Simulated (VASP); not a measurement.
Wanted: the native input for a VASP 6.6.1 run.

```yaml
Task: relaxation of cell and atoms
Functional: LDA
Potentials_or_basis: VASP PAW LDA potentials, release 64 (Ti_sv, Al)
Cutoff: 600 eV
k_mesh: 12 × 12 × 10
Occupations: gaussian, width 0.1 eV
Spin: no spin polarisation
Dipole_correction: no
Further_INCAR_settings: ALGO = Normal; EDIFF = 1e-06; IBRION = 2; EDIFFG = -0.002; NSW = 100; ISIF = 3
```

The structure of TiAl lies in POSCAR:

```
TiAl
1.0
    2.8107518100      0.0000000000      0.0000000000
    0.0000000000      2.8107518100      0.0000000000
    0.0000000000      0.0000000000      4.0664219200
Ti Al
1 1
Direct
    0.5000000000      0.5000000000      0.5000000000
    0.0000000000      0.0000000000      0.0000000000
```

One way to write it, as run:

INCAR

```
SYSTEM = TiAl
  PREC = Accurate
  ENCUT = 600
  EDIFF = 1E-6
  ISMEAR = 0
  SIGMA = 0.1
  LREAL = .FALSE.
  LASPH = .TRUE.
  NELM = 60
  ALGO = Normal
  ISIF = 3
  LWAVE = .FALSE.
  LCHARG = .FALSE.
  GGA = CA
  IBRION = 2
  NSW = 100
  EDIFFG = -0.002
```

KPOINTS

```
regular mesh
0
G
  12 12 10
  0 0 0
```

Potentials or basis: VASP PAW LDA potentials, release 64 (Ti_sv, Al).

Command:

```console
$ cat potpaw_LDA.64/Ti_sv/POTCAR potpaw_LDA.64/Al/POTCAR > POTCAR
$ mpirun -np 1 vasp_std > vasp.out
```

It gave:

```json
{
  "Relaxed volume": "15.31 Å³/atom",
  "Relaxed cell": "a = 2.768 Å, b = 2.768 Å, c = 3.996 Å, α = 90.00°, β = 90.00°, γ = 90.00°",
  "Space group after relaxing (to 0.1 Å)": "P4/mmm (No. 123)",
  "Energy gained by relaxing": "13.5 meV/atom",
  "Ionic steps": "13",
  "Pressure after relaxing": "0.0 GPa",
  "Band gap on the k mesh": "zero (an odd number of electrons rules out a gap without spin polarisation)"
}
```

It took 100 s on 1 thread of Intel(R) Xeon(R) 6975P-C (Granite Rapids), on a shared host, peak memory 0.21 GiB.
